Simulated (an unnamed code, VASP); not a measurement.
**One calculation of Ni3O4, two programs**

File INCAR:

```
SYSTEM = Ni3O4
PREC = Accurate
ENCUT = 520
EDIFF = 1E-6
ISMEAR = 0
SIGMA = 0.15
LREAL = .FALSE.
LASPH = .TRUE.
NELM = 60
ALGO = Normal
ISIF = 2
LWAVE = .FALSE.
LCHARG = .FALSE.
GGA = PS
NBANDS = 36
```

The input KPOINTS:

```
Automatic mesh
0
G
  8 8 14
  0 0 0
```

POSCAR

```
Ni3O4
1.0
    2.9242323582     -3.9238236797      0.0000000000
    2.9242323582      3.9238236797      0.0000000000
    0.0000000000      0.0000000000      2.8472645958
Ni O
3 4
Direct
    0.5006413771     -0.0006874294      0.5000000000
   -0.0006874294      0.5006413771      0.5000000000
   -0.0109474987     -0.0109474987      0.0000000000
    0.8084070879      0.8084070879      0.5000000000
    0.2326293227      0.2326293227      0.5000000000
    0.2368115300      0.7624826354      0.0000000000
    0.7624826354      0.2368115300      0.0000000000
```

Input for the unnamed code:

```yaml
crystal:
  lattice:
    - [2.9242323582, -3.9238236797, 0.0]
    - [2.9242323582, 3.9238236797, 0.0]
    - [0.0, 0.0, 2.8472645958]
  atoms:
    - { symbol: Ni, position: [0.5006413771, -0.0006874294, 0.5] }
    - { symbol: Ni, position: [-0.0006874294, 0.5006413771, 0.5] }
    - { symbol: Ni, position: [-0.0109474987, -0.0109474987, 0.0] }
    - { symbol: O, position: [0.8084070879, 0.8084070879, 0.5] }
    - { symbol: O, position: [0.2326293227, 0.2326293227, 0.5] }
    - { symbol: O, position: [0.23681153, 0.7624826354, 0.0] }
    - { symbol: O, position: [0.7624826354, 0.23681153, 0.0] }
basis:
  ecutwfc: 420
kpoints:
  mp_grid: { grid: [8, 8, 14] }
hamiltonian:
  xc: pbesol
scf:
  occupations: { method: gaussian, width: 0.15 }
output:
  forces: true
  stress: true
  eigenvalues: true
```

Change from the starting cell: mode 20 (577.5 1/cm) frozen in, largest displacement -0.120 Å.

Alike in both runs: task single point; functional PBEsol; k mesh 8 × 8 × 14; occupations gaussian, width 0.15 eV; no spin polarisation.

```csv
,VASP,unnamed code
version,VASP 6.6.1,unnamed code
potentials or method,"VASP PAW PBE potentials, release 64 (Ni, O)","scalar-relativistic, plane waves, PAW"
plane-wave cutoff (eV),520,420
valence electrons in the cell,54,78
```

VASP gave:

* gap on the k mesh at the Fermi level (eV): none
* pressure (GPa): 2.4
* traceless stress, the component that is largest in VASP (GPa): 3.55
* rms of the force components (eV/Å): 1.225

Question: Which values does the unnamed code return?

Answer: gap on the k mesh at the Fermi level (eV): none; pressure (GPa): 2.1; traceless stress, the component that is largest in VASP (GPa): 3.47; rms of the force components (eV/Å): 1.213.

VASP's potentials were made for PBE, not for PBEsol. Atom by atom the forces differ by 0.023 eV/Å (rms over components). A gap of «none» marks a metal or a gap that the smearing closes. VASP's potentials hold 54 valence electrons a cell and the unnamed code's 78, so a difference there can come from the potentials and not from the codes.

Cost of the runs:

|  | unnamed code | VASP |
| --- | --- | --- |
| wall time | 11 s | not given |
| run on | 2 threads | 1 core |
| processor | AMD EPYC 9R45 (Zen 5) | Intel Xeon Platinum 8488C (Sapphire Rapids) |
| launch command | `dft run input.yaml --threads 2 --pin off --max-ram 5120MiB --backend cpu --events-out ev --progress --plain --runs-dir out` | `mpirun -np 1 vasp_std > vasp.out` |

Each run was timed once on a shared host, so it is rough. A run may also have computed things that aren't shown. The unnamed code was a development build. These times show the scale of the cost.
